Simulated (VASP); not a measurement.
# Bi (I4/mcm) in VASP: further runs

Bi is run at these levels: LDA; tasks: single point.

All numbers are computed with VASP 6.6.1; they aren't measurements. Logs are shortened: lines on timing, memory, paths and dates and some standing lists are left out, and cuts for length are marked.

### Step 1. The cell of the first run

It takes space group I4/mcm (No. 140, tetragonal). Conventional cell: a = 8.718 Å, b = 8.718 Å, c = 4.047 Å, α = 90.00°, β = 90.00°, γ = 90.00°. Within 4.3 Å of Bi (site symmetry m2m) lie 9 Bi at 3.25 to 4.05 Å.

### Step 2. Single point, LDA

Input file INCAR:

```
PREC = Accurate
ENCUT = 520
EDIFF = 1E-6
ISMEAR = -1
SIGMA = 0.05
LREAL = False
LASPH = True
NELM = 80
ALGO = Fast
ISIF = 2
LWAVE = False
LCHARG = True
LELF = True
LVHAR = True
NBANDS = 38
```

Input file KPOINTS:

```
Automatic mesh
0
Gamma
  7 7 7
```

Input file POSCAR:

```
Bi
1.0
   -4.3589113281      4.3589113281      2.0234644129
    4.3589113281     -4.3589113281      2.0234644129
    4.3589113281      4.3589113281     -2.0234644129
Bi
4
Direct
    0.1456555000      0.3543445000      0.5000000000
    0.8543445000      0.6456555000      0.5000000000
    0.6456555000      0.1456555000      0.7913110000
    0.3543445000      0.8543445000      0.2086890000
```

Potentials or basis: VASP PAW LDA potentials, release 64 (Bi_d).

Launch:

```sh
$ cat potpaw_LDA.64/Bi_d/POTCAR > POTCAR
$ mpirun -np 1 vasp_std > vasp.out
```

OUTCAR:

```text
PREC = Accurate
   ENCUT = 520
   EDIFF = 1E-6
   ISMEAR = -1
   LREAL = False
   LASPH = True
   NELM = 80
   ISIF = 2

 ion  position               nearest neighbor table
   1  0.146  0.354  0.500-   3 3.25   4 3.25   3 3.25   4 3.25   2 3.27   2 3.27   2 3.59
   2  0.854  0.646  0.500-   3 3.25   4 3.25   3 3.25   4 3.25   1 3.27   1 3.27   1 3.59
   3  0.646  0.146  0.791-   1 3.25   2 3.25   1 3.25   2 3.25   4 3.27   4 3.27   4 3.59
   4  0.354  0.854  0.209-   1 3.25   2 3.25   1 3.25   2 3.25   3 3.27   3 3.27   3 3.59

  LATTYP: Found a body centered tetragonal cell.
 ALAT       =     8.7178226562
 C/A-ratio  =     0.4642132543

  Lattice vectors:

 A1 = (  -4.3589113281,   4.3589113281,   2.0234644129)
 A2 = (   4.3589113281,  -4.3589113281,   2.0234644129)
 A3 = (   4.3589113281,   4.3589113281,  -2.0234644129)

Analysis of symmetry for initial positions (statically):
=====================================================================
 Subroutine PRICEL returns:
 Original cell was already a primitive cell.

 Routine SETGRP: Setting up the symmetry group for a
 body centered tetragonal supercell.

 Subroutine GETGRP returns: Found 16 space group operations
 (whereof  8 operations were pure point group operations)
 out of a pool of 16 trial point group operations.

The static configuration has the point symmetry C_4h.
 The point group associated with its full space group is D_4h.

Analysis of symmetry for dynamics (positions and initial velocities):
=====================================================================
 Subroutine PRICEL returns:
 Original cell was already a primitive cell.

 Routine SETGRP: Setting up the symmetry group for a
 body centered tetragonal supercell.

 Subroutine GETGRP returns: Found 16 space group operations
 (whereof  8 operations were pure point group operations)
 out of a pool of 16 trial point group operations.

The dynamic configuration has the point symmetry C_4h.
 The point group associated with its full space group is D_4h.

 Subroutine INISYM returns: Found 16 space group operations
 (whereof  8 operations are pure point group operations),
 and found     1 'primitive' translations

----------------------------------------------------------------------------------------

                                     Primitive cell

  volume of cell :     153.7842

  direct lattice vectors                    reciprocal lattice vectors
    -4.358911328  4.358911328  2.023464413     0.000000000  0.114707541  0.247100961
     4.358911328 -4.358911328  2.023464413     0.114707541  0.000000000  0.247100961
     4.358911328  4.358911328 -2.023464413     0.114707541  0.114707541  0.000000000

  length of vectors
     6.488037004  6.488037004  6.488037004     0.272427430  0.272427430  0.162220960

  position of ions in fractional coordinates (direct lattice)
     0.145655500  0.354344500  0.500000000
     0.854344500  0.645655500  0.500000000
     0.645655500  0.145655500  0.791311000
     0.354344500  0.854344500  0.208689000

  ion indices of the primitive-cell ions
   primitive index   ion index
                 1           1
                 2           2
                 3           3
                 4           4

----------------------------------------------------------------------------------------

 KPOINTS: Automatic mesh

Automatic generation of k-mesh.
 Grid dimensions read from file:
 generate k-points for:    7    7    7

 Generating k-lattice:

  Cartesian coordinates                     Fractional coordinates (reciprocal lattice)
     0.000000000  0.016386792  0.035300137     0.142857143  0.000000000  0.000000000
     0.016386792  0.000000000  0.035300137     0.000000000  0.142857143  0.000000000
     0.016386792  0.016386792  0.000000000     0.000000000  0.000000000  0.142857143

  Length of vectors
     0.038918204  0.038918204  0.023174423

  Shift w.r.t. Gamma in fractional coordinates (k-lattice)
     0.000000000  0.000000000  0.000000000

 Subroutine IBZKPT returns following result:
 ===========================================

 Found     40 irreducible k-points:

 Following reciprocal coordinates:
            Coordinates               Weight
  0.000000  0.000000  0.000000      1.000000
  0.142857  0.000000  0.000000      8.000000
  0.285714 -0.000000  0.000000      8.000000
  0.428571  0.000000 -0.000000      8.000000
  0.142857  0.142857  0.000000      8.000000
  0.285714  0.142857  0.000000     16.000000
[... 16 lines left out ...]
 -0.142857  0.285714  0.142857      8.000000
 -0.428571  0.428571  0.142857      8.000000
 [... further k-points ...]
   k-points           NKPTS =     40   k-points in BZ     NKDIM =     40   number of bands    NBANDS=     38
   number of dos      NEDOS =    301   number of ions     NIONS =      4
   total plane-waves  NPLWV = 110592
   dimension x,y,z NGX =    48 NGY =   48 NGZ =   48
   dimension x,y,z NGXF=    96 NGYF=   96 NGZF=   96
   ions per type =               4
   NGX,Y,Z   is equivalent  to a cutoff of  12.30, 12.30, 12.30 a.u.
   NGXF,Y,Z  is equivalent  to a cutoff of  24.60, 24.60, 24.60 a.u.
 SYSTEM =  unknown system
   PREC   = accura    normal or accurate (medium, high low for compatibility)
   ISTART =      0    job   : 0-new  1-cont  2-samecut
   ICHARG =      2    charge: 1-file 2-atom 10-const
   ISPIN  =      1    spin polarized calculation?
   LNONCOLLINEAR =      F non collinear calculations
   LSORBIT =      F    spin-orbit coupling
   LASPH  =      T    aspherical Exc in radial PAW
   ENCUT  =  520.0 eV  38.22 Ry    6.18 a.u.  12.06 12.06 12.06*2*pi/ulx,y,z
   NELM   =     80;   NELMIN=  2; NELMDL= -5     # of ELM steps
   EDIFF  = 0.1E-05   stopping-criterion for ELM
   LREAL  =      F    real-space projection
   EDIFFG = 0.1E-04   stopping-criterion for IOM
   NSW    =      0    number of steps for IOM
   IBRION =     -1    ionic relax: 0-MD 1-quasi-New 2-CG
   NFREE  =      0    steps in history (QN), initial steepest desc. (CG)
   ISIF   =      2    stress and relaxation
   ISYM   =      2    0-nonsym 1-usesym 2-fastsym
   POTIM  = 0.5000    time-step for ionic-motion
   TEBEG  =    0.0;   TEEND  =   0.0 temperature during run
   PSTRESS=    0.0 pullay stress
   NELECT =      60.0000    total number of electrons
   NUPDOWN=      -1.0000    fix difference up-down
   EMIN   =  10.00;   EMAX   =-10.00  energy-range for DOS
   EFERMI =   0.00;   METHOD = LEGACY
   ISMEAR =    -1;   SIGMA  =   0.05  broadening in eV -4-tet -1-fermi 0-gaus
   EFERMI_NEDOS =   21; number of points for ismear=-14 and -15
   IALGO  =     68    algorithm
   IMIX   =      4    mixing-type and parameters
     AMIX     =   0.40;   BMIX     =  1.00
     AMIX_MAG =   1.60;   BMIX_MAG =  1.00
  volume/ion in A,a.u.               =      38.45       259.45
  Fermi-wavevector in a.u.,A,eV,Ry     =   1.196248  2.260582 19.470076  1.431010
  Thomas-Fermi vector in A             =   2.332193
   LORBIT       =      0    0 simple, 1 ext, 2 COOP (PROOUT), +10 PAW based schemes
   GGA     = CA    functional components
   LHFCALC =     F    Hartree Fock is set to
   AEXX    =    0.0000 exact exchange contribution
   IVDW    =     0    specifies the selected vdW correction
   LEPSILON=     F    determine dielectric tensor
   LRPA    =     F    only Hartree local field effects (RPA)
 non-spin polarized calculation
 RMM-DIIS sequential band-by-band and
  energy-cutoff  :      520.00
  volume of cell :      153.78
 maximum number of plane-waves:      4171
   NGX = 25   NGY = 25   NGZ = 25

 number of electron      59.9999987 magnetization

 Free energy of the ion-electron system (eV)
  ---------------------------------------------------
  ext. energy  EPLUGINS =         0.00000000
  ---------------------------------------------------
  free energy    TOTEN  =       -17.32606138 eV

  energy without entropy =      -17.29803441  energy(sigma->0) =      -17.31204790

 E-fermi :   5.3374     XC(G=0):  -9.1863

 val. band max:        5.3147187354   @ k =  -0.2857   0.2857   0.1429
 cond. band min:       5.3512089903   @ k =  -0.4286  -0.4286   0.2857
 fundamental gap:      0.0364902549
 Fermi energy:         5.3373849362

 k-point     1 :       0.0000    0.0000    0.0000
  band No.  band energies     occupation
      1     -17.6152      2.00000
      2     -17.6152      2.00000
      3     -17.5888      2.00000
      4     -17.5643      2.00000
      5     -17.5640      2.00000
      6     -17.5640      2.00000
[... 30 lines left out ...]
     37      10.6569      0.00000
     38      11.6720      0.00000

 k-point     2 :       0.1429    0.0000    0.0000
  band No.  band energies     occupation
      1     -17.6278      2.00000
      2     -17.6208      2.00000
      3     -17.5824      2.00000
      4     -17.5587      2.00000
      5     -17.5520      2.00000
      6     -17.5433      2.00000
[... 30 lines left out ...]
     37       9.5591      0.00000
     38      11.7184      0.00000

 k-point     3 :       0.2857   -0.0000    0.0000
  band No.  band energies     occupation
      1     -17.6299      2.00000
      2     -17.6214      2.00000
      3     -17.5797      2.00000
      4     -17.5663      2.00000
      5     -17.5369      2.00000
      6     -17.5318      2.00000
[... 30 lines left out ...]
     37       9.8217      0.00000
     38      12.2786      0.00000

 k-point     4 :       0.4286    0.0000   -0.0000
  band No.  band energies     occupation
      1     -17.6112      2.00000
      2     -17.6025      2.00000
      3     -17.5893      2.00000
      4     -17.5571      2.00000
      5     -17.5563      2.00000
      6     -17.5203      2.00000
[... 30 lines left out ...]
     37      10.6303      0.00000
     38      11.0782      0.00000
[... 703 lines left out ...]
      4     -17.5786      2.00000
      5     -17.5649      2.00000
      6     -17.5330      2.00000
[... 30 lines left out ...]
     37       9.6260      0.00000
     38      10.5385      0.00000

 k-point    23 :      -0.1429    0.2857    0.1429
  band No.  band energies     occupation
      1     -17.6548      2.00000
      2     -17.6031      2.00000
      3     -17.5800      2.00000
      4     -17.5634      2.00000
      5     -17.5595      2.00000
      6     -17.5392      2.00000
[... 30 lines left out ...]
     37       9.9414      0.00000
     38      11.1361      0.00000

 k-point    24 :      -0.4286    0.4286    0.1429
  band No.  band energies     occupation
      1     -17.6700      2.00000
      2     -17.5961      2.00000
      3     -17.5869      2.00000
      4     -17.5740      2.00000
      5     -17.5567      2.00000
      6     -17.5374      2.00000
[... 30 lines left out ...]
     37       9.8507      0.00000
     38      10.3484      0.00000

 [... further k-points ...]

------------------------ aborting loop because EDIFF is reached ----------------------------------------

  FORCE on cell =-STRESS in cart. coord.  units (eV):
  Direction    XX          YY          ZZ          XY          YZ          ZX
  --------------------------------------------------------------------------------------
  -------------------------------------------------------------------------------------
  Total       -0.4799360     -0.4799360     -0.2215997      0.0000000      0.0000000     -0.0000000
  in kB       -5.0001409     -5.0001409     -2.3087030      0.0000000      0.0000000     -0.0000000
  external PRESSURE =      -4.1029949 kB  Pullay stress =       0.0000000 kB

 VOLUME and BASIS-vectors are now :
 -----------------------------------------------------------------------------
  energy-cutoff  :      520.00
  volume of cell :      153.78
      direct lattice vectors                 reciprocal lattice vectors
    -4.358911328  4.358911328  2.023464413     0.000000000  0.114707541  0.247100961
     4.358911328 -4.358911328  2.023464413     0.114707541  0.000000000  0.247100961
     4.358911328  4.358911328 -2.023464413     0.114707541  0.114707541  0.000000000

 POSITION                                       TOTAL-FORCE (eV/Angst)
 -----------------------------------------------------------------------------------
      3.08911      1.26980      0.00000        -0.040332      0.040332     -0.000000
      1.26980      3.08911      2.02346         0.040332     -0.040332     -0.000000
      1.26980      5.62871     -0.00000         0.040332      0.040332     -0.000000
      3.08911     -1.26980      2.02346        -0.040332     -0.040332      0.000000
 -----------------------------------------------------------------------------------
    total drift:                                0.000000      0.000000     -0.000000

  FREE ENERGIE OF THE ION-ELECTRON SYSTEM (eV)
  ---------------------------------------------------
  free  energy   TOTEN  =       -17.3260613804 eV

  energy  without entropy=      -17.2980344125  energy(sigma->0) =      -17.31204790
```

It took 5 min on 1 thread of AMD EPYC 9R14 (Zen 4), shared host; peak memory 0.3 GiB.

Results:

- Free energy: -17.3261 eV
- Pressure: -0.4 GPa
- Largest force: 0.057 eV/Å
- Band gap on the k mesh: zero (bands 30 and 31 overlap by 1.57 eV)

Forces in eV/Å, atoms in the order of the input:
```
Bi  -0.040  0.040  0.000
Bi   0.040 -0.040  0.000
Bi   0.040  0.040  0.000
Bi  -0.040 -0.040  0.000
```

Caveat: spin-orbit coupling is left out, which moves the levels of the heavy elements.

### Step 3. Single point, LDA

This run uses another cell than the first one, of 39.26 Å³/atom.

Input file INCAR:

```
SYSTEM = Bi
  PREC = Accurate
  ENCUT = 520
  EDIFF = 1E-6
  ISMEAR = -1
  SIGMA = 0.05
  LREAL = .False.
  LASPH = .True.
  NELM = 60
  ALGO = Fast
  ISIF = 2
  LWAVE = .False.
  LCHARG = .True.
  GGA = CA
  LELF = .True.
  LVHAR = .True.
  NBANDS = 38
```

Input file KPOINTS:

```
Automatic mesh
0
Gamma
  7 7 7
  0 0 0
```

Input file POSCAR:

```
Bi
1.0
   -4.3896088981      4.3896088981      2.0377146318
    4.3896088981     -4.3896088981      2.0377146318
    4.3896088981      4.3896088981     -2.0377146318
Bi
4
Direct
    0.1456555000      0.3543445000      0.5000000000
    0.8543445000      0.6456555000      0.5000000000
    0.6456555000      0.1456555000      0.7913110000
    0.3543445000      0.8543445000      0.2086890000
```

Potentials or basis: VASP PAW LDA potentials, release 64 (Bi_d).

Launch:

```sh
$ cat potpaw_LDA.64/Bi_d/POTCAR > POTCAR
$ mpirun -np 1 vasp_std > vasp.out
```

Run time: 5.9 min. Hardware: 1 thread of AMD EPYC 9R14 (Zen 4), shared host; peak memory 0.32 GiB.

It converged, with:

```yaml
Free_energy: -17.3101 eV
Pressure: -1.3 GPa
Largest_force: 0.017 eV/Å
Band_gap_on_the_k_mesh: zero (bands 30 and 31 overlap by 1.53 eV)
```

Forces on the atoms (eV/Å):
```
Bi   0.012 -0.012  0.000
Bi  -0.012  0.012  0.000
Bi  -0.012 -0.012  0.000
Bi   0.012  0.012  0.000
```

Levels at points of the mesh, in eV from the Fermi level:
```
           k point  band 26  band 27  band 28  band 29  band 30  band 31  band 32  band 33  band 34  band 35
(0.00, 0.00, 0.00)    -1.84    -1.27    -1.27    -0.61    -0.38    -0.06    -0.06     3.05     3.05     3.05
```

Caveat: spin-orbit coupling is left out, which moves the levels of the heavy elements.

### Step 4. Single point, LDA

This run uses another cell than the first one, of 40.08 Å³/atom.

Input file INCAR:

```
SYSTEM = Bi
PREC = Accurate
ENCUT = 520
EDIFF = 1E-6
ISMEAR = -1
SIGMA = 0.05
LREAL = .False.
LASPH = .True.
NELM = 80
ALGO = Fast
ISIF = 2
LWAVE = .False.
LCHARG = .True.
GGA = CA
LELF = .True.
LVHAR = .True.
NBANDS = 38
```

KPOINTS is that of step 3.

Input file POSCAR:

```
Bi
1.0
   -4.4198830196      4.4198830196      2.0517682803
    4.4198830196     -4.4198830196      2.0517682803
    4.4198830196      4.4198830196     -2.0517682803
Bi
4
Direct
    0.1456555000      0.3543445000      0.5000000000
    0.8543445000      0.6456555000      0.5000000000
    0.6456555000      0.1456555000      0.7913110000
    0.3543445000      0.8543445000      0.2086890000
```

Launch:

```sh
$ cat potpaw_LDA.64/Bi_d/POTCAR > POTCAR
$ mpirun -np 1 vasp_std > vasp.out
```

Wall time 6.3 min (1 thread of AMD EPYC 9R14 (Zen 4), shared host); peak memory 0.32 GiB.

It converged, with:

- Free energy: -17.2772 eV
- Pressure: -2.1 GPa
- Largest force: 0.085 eV/Å
- Band gap on the k mesh: zero (bands 30 and 31 overlap by 1.48 eV)

Forces in eV/Å, atoms in the order of the input:
```
Bi   0.060 -0.060  0.000
Bi  -0.060  0.060  0.000
Bi  -0.060 -0.060  0.000
Bi   0.060  0.060  0.000
```

Stress tensor (GPa, compression positive):
```
-1.96  0.00  0.00
 0.00 -1.96  0.00
 0.00  0.00 -2.27
```

Levels at points of the mesh, in eV from the Fermi level:
```tsv
k point	band 27	band 28	band 29	band 30	band 31	band 32	band 33	band 34
(0.00, 0.00, 0.00)	-1.26	-1.26	-0.59	-0.40	-0.05	-0.05	3.02	3.02
```

Caveat: spin-orbit coupling is left out, which moves the levels of the heavy elements.

### Step 5. The runs side by side

| cell | gap on the mesh (eV) | pressure (GPa) | largest force (eV/Å) |
| --- | --- | --- | --- |
| a = 6.488 Å, angles 95.6, 95.6, 143.7°, 4 atoms | none | -0.4 | 0.06 |
| a = 6.534 Å, angles 95.6, 95.6, 143.7°, 4 atoms | none | -1.3 | 0.02 |
| a = 6.579 Å, angles 95.6, 95.6, 143.7°, 4 atoms | none | -2.1 | 0.09 |

Alike in all rows: task single point; level LDA; potentials or basis VASP PAW LDA potentials, release 64 (Bi_d); no spin polarisation; k mesh 7 × 7 × 7; cutoff (eV) 520; smearing fermi-dirac 0.05 eV.

Caveats: spin-orbit coupling is left out, which moves the levels of the heavy elements.

Absolute energies hang on the potentials; compare differences alone.

The gap in the log of VASP goes by the Fermi energy; the results here count the filled bands.